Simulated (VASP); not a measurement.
# Nb (I4/mmm) in VASP: single point with LDA

Aim: the single point of Nb with LDA.

All numbers are computed with VASP 6.6.1; they aren't measurements. Logs are shortened: lines on timing, memory, paths and dates and some standing lists are left out, and cuts for length are marked.

## 1. The cell of the first run

Symmetry: I4/mmm, No. 139, tetragonal system. The conventional cell has a = 3.228 Å, b = 3.228 Å, c = 3.428 Å, α = 90.00°, β = 90.00°, γ = 90.00°. Nb (site symmetry 4/mmm) has 14 Nb at 2.85 to 3.43 Å within 3.8 Å.

## 2. Single point, LDA (strain -0.030 along x and y, +0.030 along z)

INCAR

```
  PREC = Accurate
  ENCUT = 500
  EDIFF = 1E-6
  ISMEAR = 0
  SIGMA = 0.15
  LREAL = F
  LASPH = T
  NELM = 120
  ALGO = Normal
  ISIF = 2
  LWAVE = F
  LCHARG = F
  GGA = CA
  NBANDS = 12
  GGA_COMPAT = F
```

KPOINTS

```
Automatic mesh
0
Gamma
  20 20 20
```

POSCAR

```
Nb
1.0
   -1.6140315000      1.6140315000      1.7138685000
    1.6140315000     -1.6140315000      1.7138685000
    1.6140315000      1.6140315000     -1.7138685000
Nb
1
Direct
    0.0000000000      0.0000000000      0.0000000000
```

Potentials or basis: VASP PAW LDA potentials, release 64 (Nb_sv).

Command:

```
> cat potpaw_LDA.64/Nb_sv/POTCAR > POTCAR
> mpirun -np 1 vasp_std > vasp.out
```

OUTCAR:

```text
PREC = Accurate
   ENCUT = 500
   EDIFF = 1E-6
   ISMEAR = 0
   LREAL = F
   LASPH = T
   NELM = 120
   ISIF = 2
   GGA = CA

 ion  position               nearest neighbor table
   1  0.000  0.000  0.000-

  LATTYP: Found a body centered tetragonal cell.
 ALAT       =     3.2280630000
 C/A-ratio  =     1.0618556701

  Lattice vectors:

 A1 = (  -1.6140315000,   1.6140315000,   1.7138685000)
 A2 = (   1.6140315000,  -1.6140315000,   1.7138685000)
 A3 = (   1.6140315000,   1.6140315000,  -1.7138685000)

Analysis of symmetry for initial positions (statically):
=====================================================================
 Subroutine PRICEL returns:
 Original cell was already a primitive cell.

 Routine SETGRP: Setting up the symmetry group for a
 body centered tetragonal supercell.

 Subroutine GETGRP returns: Found 16 space group operations
 (whereof 16 operations were pure point group operations)
 out of a pool of 16 trial point group operations.

The static configuration has the point symmetry D_4h.

Analysis of symmetry for dynamics (positions and initial velocities):
=====================================================================
 Subroutine PRICEL returns:
 Original cell was already a primitive cell.

 Routine SETGRP: Setting up the symmetry group for a
 body centered tetragonal supercell.

 Subroutine GETGRP returns: Found 16 space group operations
 (whereof 16 operations were pure point group operations)
 out of a pool of 16 trial point group operations.

The dynamic configuration has the point symmetry D_4h.

 Subroutine INISYM returns: Found 16 space group operations
 (whereof 16 operations are pure point group operations),
 and found     1 'primitive' translations

----------------------------------------------------------------------------------------

                                     Primitive cell

  volume of cell :      17.8592

  direct lattice vectors                    reciprocal lattice vectors
    -1.614031500  1.614031500  1.713868500     0.000000000  0.309783297  0.291737668
     1.614031500 -1.614031500  1.713868500     0.309783297  0.000000000  0.291737668
     1.614031500  1.614031500 -1.713868500     0.309783297  0.309783297  0.000000000

  length of vectors
     2.854389707  2.854389707  2.854389707     0.425530914  0.425530914  0.438099740

  position of ions in fractional coordinates (direct lattice)
     0.000000000  0.000000000  0.000000000

  ion indices of the primitive-cell ions
   primitive index   ion index
                 1           1

----------------------------------------------------------------------------------------

 KPOINTS: Automatic mesh

Automatic generation of k-mesh.
 Grid dimensions read from file:
 generate k-points for:   20   20   20

 Generating k-lattice:

  Cartesian coordinates                     Fractional coordinates (reciprocal lattice)
     0.000000000  0.015489165  0.014586883     0.050000000 -0.000000000  0.000000000
     0.015489165  0.000000000  0.014586883    -0.000000000  0.050000000  0.000000000
     0.015489165  0.015489165  0.000000000     0.000000000  0.000000000  0.050000000

  Length of vectors
     0.021276546  0.021276546  0.021904987

  Shift w.r.t. Gamma in fractional coordinates (k-lattice)
     0.000000000  0.000000000  0.000000000

 Subroutine IBZKPT returns following result:
 ===========================================

 Found    641 irreducible k-points:

 Following reciprocal coordinates:
            Coordinates               Weight
  0.000000  0.000000  0.000000      1.000000
  0.050000  0.000000 -0.000000      8.000000
  0.100000 -0.000000  0.000000      8.000000
  0.150000 -0.000000  0.000000      8.000000
  0.200000 -0.000000  0.000000      8.000000
  0.250000  0.000000  0.000000      8.000000
[... 16 lines left out ...]
 -0.400000  0.050000  0.000000     16.000000
 -0.350000  0.050000  0.000000     16.000000
 [... further k-points ...]
   k-points           NKPTS =    641   k-points in BZ     NKDIM =    641   number of bands    NBANDS=     12
   number of dos      NEDOS =    301   number of ions     NIONS =      1
   total plane-waves  NPLWV =  13824
   dimension x,y,z NGX =    24 NGY =   24 NGZ =   24
   dimension x,y,z NGXF=    48 NGYF=   48 NGZF=   48
   ions per type =               1
   NGX,Y,Z   is equivalent  to a cutoff of  13.98, 13.98, 13.98 a.u.
   NGXF,Y,Z  is equivalent  to a cutoff of  27.96, 27.96, 27.96 a.u.
 SYSTEM =  unknown system
   PREC   = accura    normal or accurate (medium, high low for compatibility)
   ISTART =      0    job   : 0-new  1-cont  2-samecut
   ICHARG =      2    charge: 1-file 2-atom 10-const
   ISPIN  =      1    spin polarized calculation?
   LNONCOLLINEAR =      F non collinear calculations
   LSORBIT =      F    spin-orbit coupling
   LASPH  =      T    aspherical Exc in radial PAW
   ENCUT  =  500.0 eV  36.75 Ry    6.06 a.u.   5.20  5.20  5.20*2*pi/ulx,y,z
   NELM   =    120;   NELMIN=  2; NELMDL= -5     # of ELM steps
   EDIFF  = 0.1E-05   stopping-criterion for ELM
   LREAL  =      F    real-space projection
   EDIFFG = 0.1E-04   stopping-criterion for IOM
   NSW    =      0    number of steps for IOM
   IBRION =     -1    ionic relax: 0-MD 1-quasi-New 2-CG
   NFREE  =      0    steps in history (QN), initial steepest desc. (CG)
   ISIF   =      2    stress and relaxation
   ISYM   =      2    0-nonsym 1-usesym 2-fastsym
   POTIM  = 0.5000    time-step for ionic-motion
   TEBEG  =    0.0;   TEEND  =   0.0 temperature during run
   PSTRESS=    0.0 pullay stress
   NELECT =      13.0000    total number of electrons
   NUPDOWN=      -1.0000    fix difference up-down
   EMIN   =  10.00;   EMAX   =-10.00  energy-range for DOS
   EFERMI =   0.00;   METHOD = LEGACY
   ISMEAR =     0;   SIGMA  =   0.15  broadening in eV -4-tet -1-fermi 0-gaus
   EFERMI_NEDOS =   21; number of points for ismear=-14 and -15
   IALGO  =     38    algorithm
   IMIX   =      4    mixing-type and parameters
     AMIX     =   0.40;   BMIX     =  1.00
     AMIX_MAG =   1.60;   BMIX_MAG =  1.00
  volume/ion in A,a.u.               =      17.86       120.52
  Fermi-wavevector in a.u.,A,eV,Ry     =   1.472659  2.782921 29.507278  2.168724
  Thomas-Fermi vector in A             =   2.587647
   LORBIT       =      0    0 simple, 1 ext, 2 COOP (PROOUT), +10 PAW based schemes
   GGA     = CA    functional components
   LHFCALC =     F    Hartree Fock is set to
   AEXX    =    0.0000 exact exchange contribution
   IVDW    =     0    specifies the selected vdW correction
   LEPSILON=     F    determine dielectric tensor
   LRPA    =     F    only Hartree local field effects (RPA)
 non-spin polarized calculation
 Gauss-broadening in eV      SIGMA  =   0.15
  energy-cutoff  :      500.00
  volume of cell :       17.86
 maximum number of plane-waves:       464
 NGX is ok and might be reduce to    24

 number of electron      12.9999999 magnetization

 Free energy of the ion-electron system (eV)
  ---------------------------------------------------
  ext. energy  EPLUGINS =         0.00000000
  ---------------------------------------------------
  free energy    TOTEN  =       -11.23029986 eV

  energy without entropy =      -11.21323962  energy(sigma->0) =      -11.22176974

 E-fermi :  11.1269     XC(G=0): -12.7580

 val. band max:       11.1257226437   @ k =  -0.1500  -0.4000   0.1000
 cond. band min:      11.1286392135   @ k =  -0.0500  -0.1500   0.0500
 fundamental gap:      0.0029165698
 Fermi energy:        11.1268630723

 k-point     1 :       0.0000    0.0000    0.0000
  band No.  band energies     occupation
      1     -42.9402      2.00000
      2     -18.3712      2.00000
      3     -18.3712      2.00000
      4     -18.3712      2.00000
      5       5.1712      2.00000
      6      11.2673      0.18552
      7      11.2673      0.18552
      8      11.9100      0.00000
      9      13.9092      0.00000
     10      14.7697      0.00000
     11      24.7356      0.00000
     12      25.7581      0.00000

 k-point     2 :       0.0500    0.0000   -0.0000
  band No.  band energies     occupation
      1     -42.9340      2.00000
      2     -18.4089      2.00000
      3     -18.3819      2.00000
      4     -18.3712      2.00000
      5       5.2747      2.00000
      6      11.2580      0.21622
      7      11.2859      0.13376
      8      11.9280      0.00000
      9      13.8423      0.00000
     10      14.7306      0.00000
     11      24.9165      0.00000
     12      25.9003      0.00000

 k-point     3 :       0.1000   -0.0000    0.0000
  band No.  band energies     occupation
      1     -42.9162      2.00000
      2     -18.5173      2.00000
      3     -18.4125      2.00000
      4     -18.3714      2.00000
      5       5.5737      2.00000
      6      11.2156      0.40290
      7      11.2479      0.25392
      8      12.0843      0.00000
      9      13.6784      0.00000
     10      14.6508      0.00000
     11      25.3379      0.00000
     12      26.3087      0.00000

 k-point     4 :       0.1500   -0.0000    0.0000
  band No.  band energies     occupation
      1     -42.8884      2.00000
      2     -18.6833      2.00000
      3     -18.4599      2.00000
      4     -18.3716      2.00000
      5       6.0312      2.00000
      6      11.0653      1.43810
      7      11.1133      1.10145
      8      12.4880      0.00000
      9      13.5269      0.00000
     10      14.5842      0.00000
     11      25.7077      0.00000
     12      26.8711      0.00000

 k-point     5 :       0.2000   -0.0000    0.0000
  band No.  band energies     occupation
      1     -42.8531      2.00000
      2     -18.8881      2.00000
      3     -18.5191      2.00000
      4     -18.3719      2.00000
      5       6.5756      2.00000
      6      10.7974      1.99811
      7      10.9744      1.84938
      8      13.1013      0.00000
      9      13.4923      0.00000
     10      14.5587      0.00000
     11      25.7187      0.00000
     12      27.2516      0.00000
[... 228 lines left out ...]
      1     -42.6835      2.00000
      2     -19.7750      2.00000
      3     -18.7974      2.00000
      4     -18.3888      2.00000
      5       7.4531      2.00000
      6       9.6825      2.00000
      7      12.9983      0.00000
      8      13.9748      0.00000
      9      15.2896      0.00000
     10      17.5536      0.00000
     11      23.0409      0.00000
     12      23.0742      0.00000

 k-point    22 :      -0.4500    0.0500   -0.0000
  band No.  band energies     occupation
      1     -42.6957      2.00000
      2     -19.7143      2.00000
      3     -18.7766      2.00000
      4     -18.3899      2.00000
      5       7.5055      2.00000
      6       9.7524      2.00000
      7      12.5382      0.00000
      8      13.9902      0.00000
      9      15.2146      0.00000
     10      17.0628      0.00000
     11      23.2692      0.00000
     12      23.5887      0.00000

 k-point    23 :      -0.4000    0.0500    0.0000
  band No.  band energies     occupation
      1     -42.7192      2.00000
      2     -19.5962      2.00000
      3     -18.7374      2.00000
      4     -18.3906      2.00000
      5       7.5733      2.00000
      6       9.8930      2.00000
      7      11.8961      0.00000
      8      13.8768      0.00000
      9      15.0864      0.00000
     10      16.2622      0.00000
     11      23.7610      0.00000
     12      24.4656      0.00000

 k-point    24 :      -0.3500    0.0500    0.0000
  band No.  band energies     occupation
      1     -42.7515      2.00000
      2     -19.4304      2.00000
      3     -18.6831      2.00000
      4     -18.3909      2.00000
      5       7.5678      2.00000
      6      10.0978      2.00000
      7      11.2814      0.14512
      8      13.7145      0.00000
      9      14.9237      0.00000
     10      15.3368      0.00000
     11      24.4292      0.00000
     12      25.5367      0.00000

 [... further k-points ...]

------------------------ aborting loop because EDIFF is reached ----------------------------------------

  FORCE on cell =-STRESS in cart. coord.  units (eV):
  Direction    XX          YY          ZZ          XY          YZ          ZX
  --------------------------------------------------------------------------------------
  -------------------------------------------------------------------------------------
  Total       -0.5439867     -0.5439867     -1.3776942      0.0000000      0.0000000      0.0000000
  in kB      -48.8019755    -48.8019755   -123.5952850      0.0000000      0.0000000      0.0000000
  external PRESSURE =     -73.7330787 kB  Pullay stress =       0.0000000 kB

 VOLUME and BASIS-vectors are now :
 -----------------------------------------------------------------------------
  energy-cutoff  :      500.00
  volume of cell :       17.86
      direct lattice vectors                 reciprocal lattice vectors
    -1.614031500  1.614031500  1.713868500     0.000000000  0.309783297  0.291737668
     1.614031500 -1.614031500  1.713868500     0.309783297  0.000000000  0.291737668
     1.614031500  1.614031500 -1.713868500     0.309783297  0.309783297  0.000000000

 POSITION                                       TOTAL-FORCE (eV/Angst)
 -----------------------------------------------------------------------------------
      0.00000      0.00000      0.00000         0.000000      0.000000      0.000000
 -----------------------------------------------------------------------------------
    total drift:                                0.000000      0.000000      0.000000

  FREE ENERGIE OF THE ION-ELECTRON SYSTEM (eV)
  ---------------------------------------------------
  free  energy   TOTEN  =       -11.2302998606 eV

  energy  without entropy=      -11.2132396210  energy(sigma->0) =      -11.22176974
```

Run time: 91 s. Hardware: 1 thread of Intel Xeon 8481C, shared host; peak memory 0.23 GiB.

What came out:

* Free energy: -11.2303 eV
* Pressure: -7.4 GPa
* Band gap on the k mesh: zero (an odd number of electrons rules out a gap without spin polarisation)

Caveat: the cell differs from its parent crystal (strain -0.030 along x and y, +0.030 along z); the stress differs along the axes, from -12 to -5 GPa.
